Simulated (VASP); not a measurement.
# AlN (wurtzite type) (P6_3mc) in VASP: a series of runs

The runs below take AlN (wurtzite type) through single point, with r2SCAN.

All numbers are computed with VASP 6.6.1; they aren't measurements. Logs are shortened: lines on timing, memory, paths and dates and some standing lists are left out, and cuts for length are marked.

### 1 The cell of the first run

It takes space group P6_3mc (No. 186, hexagonal). The conventional cell has a = 3.107 Å, b = 3.107 Å, c = 4.979 Å, α = 90.00°, β = 90.00°, γ = 120.00°. Within 2.5 Å of Al (site symmetry 3m) lie 4 N at 1.89 to 1.90 Å. Within 2.5 Å of N (site symmetry 3m) lie 4 Al at 1.89 to 1.90 Å.

### 2 Single point, r2SCAN

Input file POSCAR:

```
AlN
1.0
   -1.5533663969      2.6905095222      0.0000000000
    0.0000000000      0.0000000000      4.9786050945
    4.6600991908      2.6905095222      0.0000000000
Al N
4 4
Direct
    0.5000000000      0.9971958510      0.1666666670
    0.0000000000      0.9971958510      0.6666666670
    0.0000000000      0.4971958510      0.3333333330
    0.5000000000      0.4971958510      0.8333333330
    0.5000000000      0.3788041490      0.1666666670
    0.0000000000      0.3788041490      0.6666666670
    0.0000000000      0.8788041490      0.3333333330
    0.5000000000      0.8788041490      0.8333333330
```

Input file INCAR.step1:

```
SYSTEM = AlN
PREC = Accurate
ENCUT = 660
ISMEAR = -1
SIGMA = 0.02
LREAL = .FALSE.
LASPH = .TRUE.
NELM = 120
NBANDS = 26
GGA = PE
ALGO = Normal
EDIFF = 1E-5
LWAVE = .TRUE.
LCHARG = .FALSE.
GGA_COMPAT = .FALSE.
```

Input file INCAR.step2:

```
SYSTEM = AlN
PREC = Accurate
ENCUT = 660
EDIFF = 1E-6
ISMEAR = -1
SIGMA = 0.02
LREAL = .FALSE.
LASPH = .TRUE.
NELM = 120
ALGO = Normal
ISIF = 2
LWAVE = .FALSE.
LCHARG = .TRUE.
METAGGA = R2SCAN
LMIXTAU = .TRUE.
LELF = .TRUE.
LVHAR = .TRUE.
NBANDS = 26
ISTART = 1
GGA_COMPAT = .FALSE.
```

Input file KPOINTS:

```
regular mesh
0
G
  10 6 6
  0 0 0
```

Potentials or basis: VASP PAW PBE potentials, release 64 (Al, N).

Run with:

```bash
cat potpaw_PBE.64/Al/POTCAR potpaw_PBE.64/N/POTCAR > POTCAR
cp INCAR.step1 INCAR
mpirun -np 1 vasp_std > vasp.out
cp INCAR.step2 INCAR
mpirun -np 1 vasp_std > vasp.out
```

OUTCAR:

```text
SYSTEM = AlN
   PREC = Accurate
   ENCUT = 660
   EDIFF = 1E-6
   ISMEAR = -1
   LREAL = .FALSE.
   LASPH = .TRUE.
   NELM = 120
   ISIF = 2
   METAGGA = R2SCAN
   ISTART = 1

 ion  position               nearest neighbor table
   1  0.500  0.997  0.167-   7 1.89   7 1.89   8 1.89   5 1.90   3 3.07   3 3.07   3 3.07   3 3.07
                             4 3.07   4 3.07   2 3.11   2 3.11   2 3.11   2 3.11
   2  0.000  0.997  0.667-   8 1.89   8 1.89   7 1.89   6 1.90   4 3.07   4 3.07   4 3.07   4 3.07
                             3 3.07   3 3.07   1 3.11   1 3.11   1 3.11   1 3.11
   3  0.000  0.497  0.333-   5 1.89   5 1.89   6 1.89   7 1.90   1 3.07   1 3.07   1 3.07   1 3.07
                             2 3.07   2 3.07   4 3.11   4 3.11   4 3.11   4 3.11
   4  0.500  0.497  0.833-   6 1.89   6 1.89   5 1.89   8 1.90   2 3.07   2 3.07   2 3.07   2 3.07
                             1 3.07   1 3.07   3 3.11   3 3.11   3 3.11   3 3.11
   5  0.500  0.379  0.167-   3 1.89   3 1.89   4 1.89   1 1.90
   6  0.000  0.379  0.667-   4 1.89   4 1.89   3 1.89   2 1.90
   7  0.000  0.879  0.333-   1 1.89   1 1.89   2 1.89   3 1.90
   8  0.500  0.879  0.833-   2 1.89   2 1.89   1 1.89   4 1.90

  LATTYP: Found a simple orthorhombic cell.
 ALAT       =     3.1067327938
 B/A-ratio  =     1.6025211774
 C/A-ratio  =     1.7320508076

  Lattice vectors:

 A1 = (  -1.5533663969,   2.6905095222,   0.0000000000)
 A2 = (   0.0000000000,   0.0000000000,   4.9786050945)
 A3 = (   4.6600991908,   2.6905095222,   0.0000000000)

Analysis of symmetry for initial positions (statically):
=====================================================================
 Subroutine PRICEL returns following result:

  LATTYP: Found a hexagonal cell.
 ALAT       =     3.1067327938
 C/A-ratio  =     1.6025211774

  Lattice vectors:

 A1 = (   1.5533663969,   2.6905095222,   0.0000000000)
 A2 = (  -3.1067327939,   0.0000000000,   0.0000000000)
 A3 = (   0.0000000000,   0.0000000000,   4.9786050945)

   2 primitive cells build up your supercell.

 Routine SETGRP: Setting up the symmetry group for a
 simple orthorhombic supercell.

 Subroutine GETGRP returns: Found  4 space group operations
 (whereof  2 operations were pure point group operations)
 out of a pool of  8 trial point group operations.

The static configuration has the point symmetry C_1h.
 The point group associated with its full space group is C_2v.

Analysis of symmetry for dynamics (positions and initial velocities):
=====================================================================
 Subroutine PRICEL returns following result:

  LATTYP: Found a hexagonal cell.
 ALAT       =     3.1067327938
 C/A-ratio  =     1.6025211774

  Lattice vectors:

 A1 = (   1.5533663969,   2.6905095222,   0.0000000000)
 A2 = (  -3.1067327939,   0.0000000000,   0.0000000000)
 A3 = (   0.0000000000,   0.0000000000,   4.9786050945)

   2 primitive cells build up your supercell.

 Routine SETGRP: Setting up the symmetry group for a
 simple orthorhombic supercell.

 Subroutine GETGRP returns: Found  4 space group operations
 (whereof  2 operations were pure point group operations)
 out of a pool of  8 trial point group operations.

The dynamic configuration has the point symmetry C_1h.
 The point group associated with its full space group is C_2v.

 Subroutine INISYM returns: Found  4 space group operations
 (whereof  2 operations are pure point group operations),
 and found     2 'primitive' translations

----------------------------------------------------------------------------------------

                                     Primitive cell

  volume of cell :      41.6146

  direct lattice vectors                    reciprocal lattice vectors
     1.553366397  2.690509522  0.000000000     0.000000000  0.371676811  0.000000000
    -3.106732794  0.000000000  0.000000000    -0.321881561  0.185838406  0.000000000
     0.000000000  0.000000000  4.978605094     0.000000000  0.000000000  0.200859474

  length of vectors
     3.106732794  3.106732794  4.978605094     0.371676811  0.371676811  0.200859474

  position of ions in fractional coordinates (direct lattice)
     0.666666667  0.333333333  0.997195851
     0.333333333  0.666666667  0.497195851
     0.666666667  0.333333333  0.378804149
     0.333333333  0.666666667  0.878804149

  ion indices of the primitive-cell ions
   primitive index   ion index
                 1           1
                 2           4
                 3           5
                 4           8

----------------------------------------------------------------------------------------

 KPOINTS: regular mesh

Automatic generation of k-mesh.
 Grid dimensions read from file:
 generate k-points for:   10    6    6

 Generating k-lattice:

  Cartesian coordinates                     Fractional coordinates (reciprocal lattice)
    -0.016094078  0.027875761  0.000000000     0.100000000  0.000000000  0.000000000
     0.000000000  0.000000000  0.033476579     0.000000000  0.166666667  0.000000000
     0.026823463  0.015486534  0.000000000     0.000000000  0.000000000  0.166666667

  Length of vectors
     0.032188156  0.033476579  0.030973068

  Shift w.r.t. Gamma in fractional coordinates (k-lattice)
     0.000000000  0.000000000  0.000000000

 Subroutine IBZKPT returns following result:
 ===========================================

 Found     96 irreducible k-points:

 Following reciprocal coordinates:
            Coordinates               Weight
  0.000000  0.000000  0.000000      1.000000
  0.100000  0.000000 -0.000000      2.000000
  0.200000  0.000000 -0.000000      2.000000
  0.300000  0.000000  0.000000      2.000000
  0.400000  0.000000  0.000000      2.000000
  0.500000  0.000000  0.000000      1.000000
[... 16 lines left out ...]
  0.400000  0.500000  0.000000      2.000000
  0.500000  0.500000  0.000000      1.000000
 [... further k-points ...]
   k-points           NKPTS =     96   k-points in BZ     NKDIM =     96   number of bands    NBANDS=     26
   number of dos      NEDOS =    301   number of ions     NIONS =      8
   total plane-waves  NPLWV =  56448
   dimension x,y,z NGX =    28 NGY =   42 NGZ =   48
   dimension x,y,z NGXF=    56 NGYF=   84 NGZF=   96
   ions per type =               4   4
   NGX,Y,Z   is equivalent  to a cutoff of  14.98, 14.02, 14.83 a.u.
   NGXF,Y,Z  is equivalent  to a cutoff of  29.97, 28.05, 29.66 a.u.
 SYSTEM =  AlN
   PREC   = accura    normal or accurate (medium, high low for compatibility)
   ISTART =      1    job   : 0-new  1-cont  2-samecut
   ICHARG =      0    charge: 1-file 2-atom 10-const
   ISPIN  =      1    spin polarized calculation?
   LNONCOLLINEAR =      F non collinear calculations
   LSORBIT =      F    spin-orbit coupling
   LASPH  =      T    aspherical Exc in radial PAW
   ENCUT  =  660.0 eV  48.51 Ry    6.96 a.u.   6.51 10.43 11.27*2*pi/ulx,y,z
   NELM   =    120;   NELMIN=  2; NELMDL=  0     # of ELM steps
   EDIFF  = 0.1E-05   stopping-criterion for ELM
   LREAL  =      F    real-space projection
   EDIFFG = 0.1E-04   stopping-criterion for IOM
   NSW    =      0    number of steps for IOM
   IBRION =     -1    ionic relax: 0-MD 1-quasi-New 2-CG
   NFREE  =      0    steps in history (QN), initial steepest desc. (CG)
   ISIF   =      2    stress and relaxation
   ISYM   =      2    0-nonsym 1-usesym 2-fastsym
   POTIM  = 0.5000    time-step for ionic-motion
   TEBEG  =    0.0;   TEEND  =   0.0 temperature during run
   PSTRESS=    0.0 pullay stress
   NELECT =      32.0000    total number of electrons
   NUPDOWN=      -1.0000    fix difference up-down
   EMIN   =  10.00;   EMAX   =-10.00  energy-range for DOS
   EFERMI =   0.00;   METHOD = LEGACY
   ISMEAR =    -1;   SIGMA  =   0.02  broadening in eV -4-tet -1-fermi 0-gaus
   EFERMI_NEDOS =   21; number of points for ismear=-14 and -15
   IALGO  =     38    algorithm
   IMIX   =      4    mixing-type and parameters
     AMIX     =   0.40;   BMIX     =  1.00
     AMIX_MAG =   1.60;   BMIX_MAG =  1.00
  volume/ion in A,a.u.               =      10.40        70.21
  Fermi-wavevector in a.u.,A,eV,Ry     =   1.190418  2.249564 19.280745  1.417095
  Thomas-Fermi vector in A             =   2.326503
   LORBIT       =      0    0 simple, 1 ext, 2 COOP (PROOUT), +10 PAW based schemes
   METAGGA = R2SCAN    functional components
   LHFCALC =     F    Hartree Fock is set to
   AEXX    =    0.0000 exact exchange contribution
   IVDW    =     0    specifies the selected vdW correction
   LEPSILON=     F    determine dielectric tensor
   LRPA    =     F    only Hartree local field effects (RPA)
 non-spin polarized calculation
  energy-cutoff  :      660.00
  volume of cell :       83.23
 maximum number of plane-waves:      3236
 NGX is ok and might be reduce to    28

 number of electron      31.9999996 magnetization

 Free energy of the ion-electron system (eV)
  ---------------------------------------------------
  ext. energy  EPLUGINS =         0.00000000
  ---------------------------------------------------
  free energy    TOTEN  =       -76.90825685 eV

  energy without entropy =      -76.90825685  energy(sigma->0) =      -76.90825685

 E-fermi :   6.3856     XC(G=0): -11.4166

 val. band max:        5.9181419554   @ k =   0.0000   0.0000   0.0000
 cond. band min:      10.8373098980   @ k =   0.0000   0.0000   0.0000
 fundamental gap:      4.9191679427
 Fermi energy:         6.3856104309

 k-point     1 :       0.0000    0.0000    0.0000
  band No.  band energies     occupation
      1     -10.0631      2.00000
      2      -8.1154      2.00000
      3      -7.9414      2.00000
      4      -7.4267      2.00000
      5      -0.1513      2.00000
      6       0.4020      2.00000
[... 18 lines left out ...]
     25      17.9617      0.00000
     26      17.9617      0.00000
[... 644 lines left out ...]
      4      -7.7719      2.00000
      5       0.9197      2.00000
      6       0.9197      2.00000
[... 18 lines left out ...]
     25      18.5685      0.00000
     26      18.5685      0.00000

 [... further k-points ...]

------------------------ aborting loop because EDIFF is reached ----------------------------------------

  FORCE on cell =-STRESS in cart. coord.  units (eV):
  Direction    XX          YY          ZZ          XY          YZ          ZX
  --------------------------------------------------------------------------------------
  -------------------------------------------------------------------------------------
  Total       -0.1860505     -0.1861431     -0.1934333      0.0000802      0.0000000     -0.0000000
  in kB       -3.5815033     -3.5832854     -3.7236223      0.0015433      0.0000000     -0.0000000
  external PRESSURE =      -3.6294703 kB  Pullay stress =       0.0000000 kB

 VOLUME and BASIS-vectors are now :
 -----------------------------------------------------------------------------
  energy-cutoff  :      660.00
  volume of cell :       83.23
      direct lattice vectors                 reciprocal lattice vectors
    -1.553366397  2.690509522  0.000000000    -0.160940780  0.278757608  0.000000000
     0.000000000  0.000000000  4.978605094     0.000000000  0.000000000  0.200859474
     4.660099191  2.690509522  0.000000000     0.160940780  0.092919203  0.000000000

 POSITION                                       TOTAL-FORCE (eV/Angst)
 -----------------------------------------------------------------------------------
      0.00000      1.79367      4.96464        -0.000001     -0.000000      0.002888
      3.10673      1.79367      4.96464        -0.000001     -0.000000      0.002888
      1.55337      0.89684      2.47534         0.000001      0.000000      0.002888
      3.10673      3.58735      2.47534         0.000001      0.000000      0.002888
      0.00000      1.79367      1.88592         0.000007      0.000004     -0.002888
      3.10673      1.79367      1.88592         0.000007      0.000004     -0.002888
      1.55337      0.89684      4.37522        -0.000007     -0.000004     -0.002888
      3.10673      3.58735      4.37522        -0.000007     -0.000004     -0.002888
 -----------------------------------------------------------------------------------
    total drift:                                0.000002      0.000001      0.045568

  FREE ENERGIE OF THE ION-ELECTRON SYSTEM (eV)
  ---------------------------------------------------
  free  energy   TOTEN  =       -76.9082568496 eV

  energy  without entropy=      -76.9082568496  energy(sigma->0) =      -76.90825685
```

Wall time 29 min (1 thread of Oxide Virtual Turin-like, shared host); peak memory 0.35 GiB.

What came out:

```
Free energy            : -76.9083 eV
Pressure               : -0.4 GPa
Band gap on the k mesh : 4.92 eV
```

Forces in eV/Å, atoms in the order of the input:
```
Al   0.000  0.000  0.003
Al   0.000  0.000  0.003
Al   0.000  0.000  0.003
Al   0.000  0.000  0.003
N    0.000  0.000 -0.003
N    0.000  0.000 -0.003
N    0.000  0.000 -0.003
N    0.000  0.000 -0.003
```

Levels at points of the mesh, in eV from the valence-band top:
| k point | band 14 | band 15 | band 16 | band 17 | band 18 | band 19 |
| --- | --- | --- | --- | --- | --- | --- |
| (0.00, 0.00, 0.00) | -0.22 | -0.22 | 0.00 | 4.92 | 6.45 | 6.56 |
| (0.50, 0.00, 0.00) | -1.84 | -1.45 | -1.45 | 6.38 | 6.38 | 8.62 |
| (0.00, 0.50, 0.00) | -0.56 | -0.56 | -0.56 | 6.00 | 6.00 | 7.26 |
| (0.50, 0.50, 0.00) | -0.98 | -0.98 | -0.98 | 7.37 | 7.37 | 7.37 |
| (0.00, 0.00, 0.50) | -0.44 | -0.43 | -0.43 | 6.94 | 6.94 | 8.40 |
| (0.50, 0.00, 0.50) | -1.77 | -0.71 | -0.71 | 6.45 | 6.45 | 6.56 |
| (0.00, 0.50, 0.50) | -1.07 | -1.07 | -1.07 | 7.27 | 7.27 | 7.27 |
| (0.50, 0.50, 0.50) | -1.39 | -1.39 | -1.39 | 6.00 | 6.00 | 6.00 |

Caveat: the PAW data sets were made with another functional, which shifts forces and pressure a little. A k mesh can miss the band edges.

### 3 Single point, r2SCAN

POSCAR is that of step 2.

Input file INCAR.step1:

```
  PREC = Accurate
  ENCUT = 660
  ISMEAR = -1
  SIGMA = 0.02
  LREAL = False
  LASPH = True
  NELM = 120
  NBANDS = 26
  GGA = PE
  ALGO = Normal
  EDIFF = 1E-5
  LWAVE = True
  LCHARG = False
  GGA_COMPAT = False
```

Input file INCAR.step2:

```
  PREC = Accurate
  ENCUT = 660
  EDIFF = 1E-6
  ISMEAR = -1
  SIGMA = 0.02
  LREAL = False
  LASPH = True
  NELM = 120
  ALGO = Normal
  ISIF = 2
  LWAVE = False
  LCHARG = False
  METAGGA = R2SCAN
  LMIXTAU = True
  NBANDS = 26
  ISTART = 1
  GGA_COMPAT = False
```

Input file KPOINTS:

```
Automatic mesh
0
Gamma
  10 6 6
```

Potentials or basis: VASP PAW PBE potentials, release 64 (Al, N).

Run with:

```bash
cat potpaw_PBE.64/Al/POTCAR potpaw_PBE.64/N/POTCAR > POTCAR
cp INCAR.step1 INCAR
mpirun -np 1 vasp_std > vasp.out
cp INCAR.step2 INCAR
mpirun -np 1 vasp_std > vasp.out
```

Wall time 28 min (1 thread of Oxide Virtual Turin-like, shared host); peak memory 0.35 GiB.

The run converged. Its results:

```yaml
Free_energy: -76.9083 eV
Pressure: -0.4 GPa
Band_gap_on_the_k_mesh: 4.92 eV
```

Forces on the atoms (eV/Å):
```
Al   0.000  0.000  0.003
Al   0.000  0.000  0.003
Al   0.000  0.000  0.003
Al   0.000  0.000  0.003
N    0.000  0.000 -0.003
N    0.000  0.000 -0.003
N    0.000  0.000 -0.003
N    0.000  0.000 -0.003
```

Levels at points of the mesh, in eV from the valence-band top:
```
           k point  band 12  band 13  band 14  band 15  band 16  band 17  band 18  band 19  band 20  band 21
(0.00, 0.00, 0.00)    -0.88    -0.71    -0.22    -0.22     0.00     4.92     6.45     6.56     7.54     9.05
(0.50, 0.00, 0.00)    -2.87    -1.84    -1.84    -1.45    -1.45     6.38     6.38     8.62     8.62     9.78
(0.00, 0.50, 0.00)    -1.39    -0.56    -0.56    -0.56    -0.56     6.00     6.00     7.26     7.26    10.15
(0.50, 0.50, 0.00)    -3.01    -0.98    -0.98    -0.98    -0.98     7.37     7.37     7.37     7.37     9.86
(0.00, 0.00, 0.50)    -1.61    -0.44    -0.44    -0.43    -0.43     6.94     6.94     8.40     8.40     8.90
(0.50, 0.00, 0.50)    -2.14    -1.77    -1.77    -0.71    -0.71     6.45     6.45     6.56     6.56     9.05
(0.00, 0.50, 0.50)    -1.63    -1.07    -1.07    -1.07    -1.07     7.27     7.27     7.27     7.27    10.44
(0.50, 0.50, 0.50)    -1.50    -1.39    -1.39    -1.39    -1.39     6.00     6.00     6.00     6.00    10.15
```

Caveat: the PAW data sets were made with another functional, which shifts forces and pressure a little. A k mesh can miss the band edges.
